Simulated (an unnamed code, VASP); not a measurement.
## One calculation of Be3TeO2, two programs

```
Be Te O
1.0
     4.76868    0.00000    0.00000
    -2.38434    4.12980    0.00000
     0.00000    0.00000    4.02194
Be Te O
3 1 2
Direct
  0.50000 0.00000 0.50000
  0.00000 0.50000 0.50000
  0.50000 0.50000 0.50000
  0.00000 0.00000 0.50000
  0.33333 0.66667 0.50000
  0.66667 0.33333 0.50000
```

Alike in both runs: task relaxation of cell and atoms; functional PBE; k mesh 6 × 6 × 4; occupations gaussian, width 0.1 eV; no spin polarisation.

|  | VASP | unnamed code |
| --- | --- | --- |
| version | VASP 6.6.1 | unnamed code |
| potentials or method | VASP PAW PBE potentials, release 64 (Be, Te, O), cutoff 600 eV | scalar-relativistic, plane waves, PAW |
| valence electrons in the cell | 24 | 34 |

VASP gave:

- gap on the k mesh at the Fermi level, each at its own relaxed structure (eV): 1.97
- relaxed volume (Å³/atom): 20.08
- relaxed cell length with the largest relative difference (Å): 4.763

Task: What did the unnamed code give for the same quantities?

Result: gap on the k mesh at the Fermi level, each at its own relaxed structure (eV): 2.16; relaxed volume (Å³/atom): 21.05; relaxed cell length with the largest relative difference (Å): 4.994.

VASP's potentials hold 24 valence electrons a cell and the unnamed code's 34, so a difference there can come from the potentials and not from the codes.

Neither program's run includes spin-orbit coupling. Noted on VASP's run: the volume moved by over 15 %.

How long it took:

- unnamed code: 83 s of wall time on 1 thread of an Intel Xeon at 2.5 GHz (Skylake/Cascade Lake), started by `dft run input.yaml --threads 1 --pin off --max-ram 2560MiB --backend cpu --events-out ev --progress --plain --runs-dir out`.

Each time is that of a single run on a shared host, so it is rough. The unnamed code's time covers its whole relaxation, of 12 steps. The unnamed code was a development build.
